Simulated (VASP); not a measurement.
# TaN (P6_3mc) in VASP: further runs

Runs on TaN. Level: r2SCAN. Tasks: single point.

All numbers are computed with VASP 6.6.1; they aren't measurements. Logs are shortened: lines on timing, memory, paths and dates and some standing lists are left out, and cuts for length are marked.

## Step 1: The cell of the first run

It takes space group P6_3mc (No. 186, hexagonal). The conventional cell has a = 3.228 Å, b = 3.228 Å, c = 5.949 Å, α = 90.00°, β = 90.00°, γ = 120.00°. Within 2.6 Å of Ta (site symmetry 3m) lie 4 N at 1.97 to 2.12 Å. N (site symmetry 3m) has 4 Ta at 1.97 to 2.12 Å within 2.6 Å.

## Step 2: Single point, r2SCAN (biaxial strain in the a-b plane: +3.0 %, then relaxed in part)

Contents of POSCAR:

```
TaN
1.0
    3.2284926489      0.0000000000      0.0000000000
   -1.6142463244      2.7959566499      0.0000000000
    0.0000000000      0.0000000000      5.9486922883
Ta N
2 2
Direct
    0.3333333333      0.6666666667      0.0272453897
    0.6666666667      0.3333333333      0.5272453897
    0.3333333333      0.6666666667      0.3577546103
    0.6666666667      0.3333333333      0.8577546103
```

Contents of INCAR.step1:

```
PREC = Accurate ; ENCUT = 520
ISMEAR = 0 ; SIGMA = 0.1
LREAL = False ; LASPH = True
NELM = 60 ; NBANDS = 24
GGA = PE ; ALGO = Normal
EDIFF = 1E-4 ; LWAVE = True
LCHARG = False
```

Contents of INCAR.step2:

```
PREC = Accurate ; ENCUT = 520
EDIFF = 1E-7 ; ISMEAR = 0
SIGMA = 0.1 ; LREAL = False
LASPH = True ; NELM = 60
ALGO = Normal ; ISIF = 2
LWAVE = False ; LCHARG = False
METAGGA = R2SCAN ; LMIXTAU = True
NBANDS = 24 ; ISTART = 1
```

Contents of KPOINTS:

```
Automatic mesh
0
Gamma
  18 18 10
```

Potentials or basis: VASP PAW PBE potentials, release 64 (Ta_pv, N).

Command:

```
$ cat potpaw_PBE.64/Ta_pv/POTCAR potpaw_PBE.64/N/POTCAR > POTCAR
$ cp INCAR.step1 INCAR
$ mpirun -np 1 vasp_std > vasp.out
$ cp INCAR.step2 INCAR
$ mpirun -np 1 vasp_std > vasp.out
```

OUTCAR:

```text
PREC = Accurate
   ENCUT = 520
   EDIFF = 1E-7
   ISMEAR = 0
   LREAL = False
   LASPH = True
   NELM = 60
   ISIF = 2
   METAGGA = R2SCAN
   ISTART = 1

 ion  position               nearest neighbor table
   1  0.333  0.667  0.027-   3 1.97   4 2.12   4 2.12   4 2.12   2 3.51   2 3.51   2 3.51   2 3.51
                             2 3.51   2 3.51
   2  0.667  0.333  0.527-   4 1.97   3 2.12   3 2.12   3 2.12   1 3.51   1 3.51   1 3.51   1 3.51
                             1 3.51   1 3.51
   3  0.333  0.667  0.358-   1 1.97   2 2.12   2 2.12   2 2.12
   4  0.667  0.333  0.858-   2 1.97   1 2.12   1 2.12   1 2.12

  LATTYP: Found a hexagonal cell.
 ALAT       =     3.2284926489
 C/A-ratio  =     1.8425602704

  Lattice vectors:

 A1 = (   3.2284926489,   0.0000000000,   0.0000000000)
 A2 = (  -1.6142463244,   2.7959566499,   0.0000000000)
 A3 = (   0.0000000000,   0.0000000000,   5.9486922883)

Analysis of symmetry for initial positions (statically):
=====================================================================
 Subroutine PRICEL returns:
 Original cell was already a primitive cell.

 Routine SETGRP: Setting up the symmetry group for a
 hexagonal supercell.

 Subroutine GETGRP returns: Found 12 space group operations
 (whereof  6 operations were pure point group operations)
 out of a pool of 24 trial point group operations.

The static configuration has the point symmetry C_3v.
 The point group associated with its full space group is C_6v.

Analysis of symmetry for dynamics (positions and initial velocities):
=====================================================================
 Subroutine PRICEL returns:
 Original cell was already a primitive cell.

 Routine SETGRP: Setting up the symmetry group for a
 hexagonal supercell.

 Subroutine GETGRP returns: Found 12 space group operations
 (whereof  6 operations were pure point group operations)
 out of a pool of 24 trial point group operations.

The dynamic configuration has the point symmetry C_3v.
 The point group associated with its full space group is C_6v.

 Subroutine INISYM returns: Found 12 space group operations
 (whereof  6 operations are pure point group operations),
 and found     1 'primitive' translations

----------------------------------------------------------------------------------------

                                     Primitive cell

  volume of cell :      53.6972

  direct lattice vectors                    reciprocal lattice vectors
     3.228492649  0.000000000  0.000000000     0.309742071  0.178829668  0.000000000
    -1.614246324  2.795956650  0.000000000     0.000000000  0.357659336  0.000000000
     0.000000000  0.000000000  5.948692288     0.000000000  0.000000000  0.168104173

  length of vectors
     3.228492649  3.228492649  5.948692288     0.357659336  0.357659336  0.168104173

  position of ions in fractional coordinates (direct lattice)
     0.333333333  0.666666667  0.027245390
     0.666666667  0.333333333  0.527245390
     0.333333333  0.666666667  0.357754610
     0.666666667  0.333333333  0.857754610

  ion indices of the primitive-cell ions
   primitive index   ion index
                 1           1
                 2           2
                 3           3
                 4           4

----------------------------------------------------------------------------------------

 KPOINTS: Automatic mesh

Automatic generation of k-mesh.
 Grid dimensions read from file:
 generate k-points for:   18   18   10

 Generating k-lattice:

  Cartesian coordinates                     Fractional coordinates (reciprocal lattice)
     0.017207893  0.009934982  0.000000000     0.055555556  0.000000000  0.000000000
     0.000000000  0.019869963  0.000000000     0.000000000  0.055555556  0.000000000
     0.000000000  0.000000000  0.016810417     0.000000000  0.000000000  0.100000000

  Length of vectors
     0.019869963  0.019869963  0.016810417

  Shift w.r.t. Gamma in fractional coordinates (k-lattice)
     0.000000000  0.000000000  0.000000000

 Subroutine IBZKPT returns following result:
 ===========================================

 Found    222 irreducible k-points:

 Following reciprocal coordinates:
            Coordinates               Weight
  0.000000  0.000000  0.000000      1.000000
  0.055556 -0.000000  0.000000      6.000000
  0.111111 -0.000000  0.000000      6.000000
  0.166667  0.000000  0.000000      6.000000
  0.222222 -0.000000  0.000000      6.000000
  0.277778  0.000000  0.000000      6.000000
[... 16 lines left out ...]
  0.333333  0.111111  0.000000     12.000000
  0.388889  0.111111  0.000000     12.000000
 [... further k-points ...]
   k-points           NKPTS =    222   k-points in BZ     NKDIM =    222   number of bands    NBANDS=     24
   number of dos      NEDOS =    301   number of ions     NIONS =      4
   total plane-waves  NPLWV =  27648
   dimension x,y,z NGX =    24 NGY =   24 NGZ =   48
   dimension x,y,z NGXF=    48 NGYF=   48 NGZF=   96
   ions per type =               2   2
   NGX,Y,Z   is equivalent  to a cutoff of  12.36, 12.36, 13.41 a.u.
   NGXF,Y,Z  is equivalent  to a cutoff of  24.72, 24.72, 26.83 a.u.
 SYSTEM =  unknown system
   PREC   = accura    normal or accurate (medium, high low for compatibility)
   ISTART =      1    job   : 0-new  1-cont  2-samecut
   ICHARG =      0    charge: 1-file 2-atom 10-const
   ISPIN  =      1    spin polarized calculation?
   LNONCOLLINEAR =      F non collinear calculations
   LSORBIT =      F    spin-orbit coupling
   LASPH  =      T    aspherical Exc in radial PAW
   ENCUT  =  520.0 eV  38.22 Ry    6.18 a.u.   6.00  6.00 11.06*2*pi/ulx,y,z
   NELM   =     60;   NELMIN=  2; NELMDL=  0     # of ELM steps
   EDIFF  = 0.1E-06   stopping-criterion for ELM
   LREAL  =      F    real-space projection
   EDIFFG = 0.1E-05   stopping-criterion for IOM
   NSW    =      0    number of steps for IOM
   IBRION =     -1    ionic relax: 0-MD 1-quasi-New 2-CG
   NFREE  =      0    steps in history (QN), initial steepest desc. (CG)
   ISIF   =      2    stress and relaxation
   ISYM   =      2    0-nonsym 1-usesym 2-fastsym
   POTIM  = 0.5000    time-step for ionic-motion
   TEBEG  =    0.0;   TEEND  =   0.0 temperature during run
   PSTRESS=    0.0 pullay stress
   NELECT =      32.0000    total number of electrons
   NUPDOWN=      -1.0000    fix difference up-down
   EMIN   =  10.00;   EMAX   =-10.00  energy-range for DOS
   EFERMI =   0.00;   METHOD = LEGACY
   ISMEAR =     0;   SIGMA  =   0.10  broadening in eV -4-tet -1-fermi 0-gaus
   EFERMI_NEDOS =   21; number of points for ismear=-14 and -15
   IALGO  =     38    algorithm
   IMIX   =      4    mixing-type and parameters
     AMIX     =   0.40;   BMIX     =  1.00
     AMIX_MAG =   1.60;   BMIX_MAG =  1.00
  volume/ion in A,a.u.               =      13.42        90.59
  Fermi-wavevector in a.u.,A,eV,Ry     =   1.377656  2.603393 25.823002  1.897937
  Thomas-Fermi vector in A             =   2.502790
   LORBIT       =      0    0 simple, 1 ext, 2 COOP (PROOUT), +10 PAW based schemes
   METAGGA = R2SCAN    functional components
   LHFCALC =     F    Hartree Fock is set to
   AEXX    =    0.0000 exact exchange contribution
   IVDW    =     0    specifies the selected vdW correction
   LEPSILON=     F    determine dielectric tensor
   LRPA    =     F    only Hartree local field effects (RPA)
 non-spin polarized calculation
 Gauss-broadening in eV      SIGMA  =   0.10
  energy-cutoff  :      520.00
  volume of cell :       53.70
 maximum number of plane-waves:      1494
   NGX = 13   NGY = 13   NGZ = 23

 number of electron      32.0000011 magnetization

 Free energy of the ion-electron system (eV)
  ---------------------------------------------------
  ext. energy  EPLUGINS =         0.00000000
  ---------------------------------------------------
  free energy    TOTEN  =      -119.02057215 eV

  energy without entropy =     -119.01582215  energy(sigma->0) =     -119.01819715

 E-fermi :   6.3849     XC(G=0): -12.8241

 val. band max:        6.3803071110   @ k =   0.1111  -0.0000   0.3000
 cond. band min:       6.3911040174   @ k =   0.2778   0.2778   0.0000
 fundamental gap:      0.0107969064
 Fermi energy:         6.3849497627

 k-point     1 :       0.0000    0.0000    0.0000
  band No.  band energies     occupation
      1     -30.7273      2.00000
      2     -30.3567      2.00000
      3     -30.1774      2.00000
      4     -30.1774      2.00000
      5     -30.1416      2.00000
      6     -30.1416      2.00000
[... 16 lines left out ...]
     23      11.5342      0.00000
     24      13.1002      0.00000

 k-point     2 :       0.0556   -0.0000    0.0000
  band No.  band energies     occupation
      1     -30.7230      2.00000
      2     -30.3571      2.00000
      3     -30.1909      2.00000
      4     -30.1809      2.00000
      5     -30.1560      2.00000
      6     -30.1444      2.00000
[... 16 lines left out ...]
     23      11.7473      0.00000
     24      12.8706      0.00000

 k-point     3 :       0.1111   -0.0000    0.0000
  band No.  band energies     occupation
      1     -30.7104      2.00000
      2     -30.3583      2.00000
      3     -30.2296      2.00000
      4     -30.1969      2.00000
      5     -30.1908      2.00000
      6     -30.1522      2.00000
[... 16 lines left out ...]
     23      12.3187      0.00000
     24      12.6129      0.00000
[... 514 lines left out ...]
 k-point    23 :       0.3333    0.1111    0.0000
  band No.  band energies     occupation
      1     -30.6040      2.00000
      2     -30.5415      2.00000
      3     -30.5078      2.00000
      4     -30.3952      2.00000
      5     -30.3039      2.00000
      6     -30.2528      2.00000
[... 16 lines left out ...]
     23      11.9746      0.00000
     24      12.1812      0.00000

 k-point    24 :       0.3889    0.1111    0.0000
  band No.  band energies     occupation
      1     -30.6174      2.00000
      2     -30.5691      2.00000
      3     -30.5091      2.00000
      4     -30.4060      2.00000
      5     -30.3162      2.00000
      6     -30.2630      2.00000
[... 16 lines left out ...]
     23      11.5911      0.00000
     24      12.3597      0.00000

 [... further k-points ...]

------------------------ aborting loop because EDIFF is reached ----------------------------------------

  FORCE on cell =-STRESS in cart. coord.  units (eV):
  Direction    XX          YY          ZZ          XY          YZ          ZX
  --------------------------------------------------------------------------------------
  -------------------------------------------------------------------------------------
  Total       -2.9982692     -2.9982692      0.5041174     -0.0000000      0.0000000      0.0000000
  in kB      -89.4601187    -89.4601187     15.0414785     -0.0000000      0.0000000      0.0000000
  external PRESSURE =     -54.6262530 kB  Pullay stress =       0.0000000 kB

 VOLUME and BASIS-vectors are now :
 -----------------------------------------------------------------------------
  energy-cutoff  :      520.00
  volume of cell :       53.70
      direct lattice vectors                 reciprocal lattice vectors
     3.228492649  0.000000000  0.000000000     0.309742071  0.178829668  0.000000000
    -1.614246324  2.795956650  0.000000000     0.000000000  0.357659336  0.000000000
     0.000000000  0.000000000  5.948692288     0.000000000  0.000000000  0.168104173

 POSITION                                       TOTAL-FORCE (eV/Angst)
 -----------------------------------------------------------------------------------
     -0.00000      1.86397      0.16207        -0.000000      0.000000     -0.041902
      1.61425      0.93199      3.13642         0.000000     -0.000000     -0.041902
     -0.00000      1.86397      2.12817         0.000000     -0.000000      0.041902
      1.61425      0.93199      5.10252        -0.000000      0.000000      0.041902
 -----------------------------------------------------------------------------------
    total drift:                               -0.000000      0.000000      0.000143

  FREE ENERGIE OF THE ION-ELECTRON SYSTEM (eV)
  ---------------------------------------------------
  free  energy   TOTEN  =      -119.0205721471 eV

  energy  without entropy=     -119.0158221489  energy(sigma->0) =     -119.01819715
```

It took 6.1 min on 1 thread of Intel Xeon 6975P-C (Granite Rapids), shared host; peak memory 0.35 GiB.

Results:

```yaml
Free_energy: -119.0206 eV
Pressure: -5.5 GPa
Largest_force: 0.042 eV/Å
Band_gap_on_the_k_mesh: zero (bands 16 and 17 overlap by 0.66 eV)
```

Forces in eV/Å, atoms in the order of the input:
```
Ta   0.000  0.000 -0.042
Ta   0.000  0.000 -0.042
N    0.000  0.000  0.042
N    0.000  0.000  0.042
```

Stress tensor (GPa, compression positive):
```
-8.95  0.00  0.00
 0.00 -8.95  0.00
 0.00  0.00  1.50
```

Caveat: the cell differs from its parent crystal (biaxial strain in the a-b plane: +3.0 %, then relaxed in part); the stress differs along the axes, from -9 to 2 GPa; the PAW data sets were made with another functional, which shifts forces and pressure a little; spin-orbit coupling is left out, which moves the levels of the heavy elements.

## Step 3: Single point, r2SCAN (biaxial strain in the a-b plane: -1.5 %)

Contents of POSCAR:

```
TaN
1.0
    3.0874419992      0.0000000000      0.0000000000
   -1.5437209996      2.6738032040      0.0000000000
    0.0000000000      0.0000000000      6.1416386670
Ta N
2 2
Direct
    0.3333333333      0.6666666667      0.0312820972
    0.6666666667      0.3333333333      0.5312820972
    0.3333333333      0.6666666667      0.3537179028
    0.6666666667      0.3333333333      0.8537179028
```

Contents of INCAR.step1:

```
PREC = Accurate
ENCUT = 520
ISMEAR = 0
SIGMA = 0.1
LREAL = F
LASPH = T
NELM = 80
NBANDS = 24
GGA = PE
ALGO = Normal
EDIFF = 1E-4
LWAVE = T
LCHARG = F
```

Contents of INCAR.step2:

```
PREC = Accurate
ENCUT = 520
EDIFF = 1E-7
ISMEAR = 0
SIGMA = 0.1
LREAL = F
LASPH = T
NELM = 80
ALGO = Normal
ISIF = 2
LWAVE = F
LCHARG = T
METAGGA = R2SCAN
LMIXTAU = T
LELF = T
LVHAR = T
NBANDS = 24
ISTART = 1
```

Contents of KPOINTS:

```
regular mesh
0
Gamma
  18 18 10
```

Potentials or basis: VASP PAW PBE potentials, release 64 (Ta_pv, N).

Command:

```
$ cat potpaw_PBE.64/Ta_pv/POTCAR potpaw_PBE.64/N/POTCAR > POTCAR
$ cp INCAR.step1 INCAR
$ mpirun -np 1 vasp_std > vasp.out
$ cp INCAR.step2 INCAR
$ mpirun -np 1 vasp_std > vasp.out
```

It took 11 min on 1 thread of Intel Xeon Platinum 8488C (Sapphire Rapids), shared host; peak memory 0.34 GiB.

The run converged. Its results:

* Free energy: -119.0642 eV
* Pressure: 5.8 GPa
* Largest force: 0.448 eV/Å
* Band gap on the k mesh: zero (bands 16 and 17 overlap by 0.18 eV)

Forces on the atoms (eV/Å):
```
Ta   0.000  0.000  0.448
Ta   0.000  0.000  0.448
N    0.000  0.000 -0.448
N    0.000  0.000 -0.448
```

Stress tensor (GPa, compression positive):
```
8.60 0.00 0.00
0.00 8.60 0.00
0.00 0.00 0.21
```

Levels at points of the mesh, in eV from the Fermi level:
```csv
k point,band 12,band 13,band 14,band 15,band 16,band 17,band 18,band 19,band 20,band 21
"(0.00, 0.00, 0.00)",-5.64,-4.76,-4.76,-0.85,-0.80,0.32,0.32,2.46,2.46,2.94
"(0.50, 0.00, 0.00)",-5.88,-5.11,-3.93,-2.47,-0.64,1.14,2.44,2.97,3.90,4.36
"(0.00, 0.00, 0.50)",-5.24,-5.24,-5.24,0.05,0.05,1.13,1.13,1.13,1.13,4.99
"(0.50, 0.00, 0.50)",-5.90,-5.05,-5.05,-1.13,-1.13,1.58,1.58,3.77,3.77,5.02
```

Caveat: the cell differs from its parent crystal (biaxial strain in the a-b plane: -1.5 %); the stress differs along the axes, from 0 to 9 GPa; the PAW data sets were made with another functional, which shifts forces and pressure a little; spin-orbit coupling is left out, which moves the levels of the heavy elements.

[end of part 1 of 2]
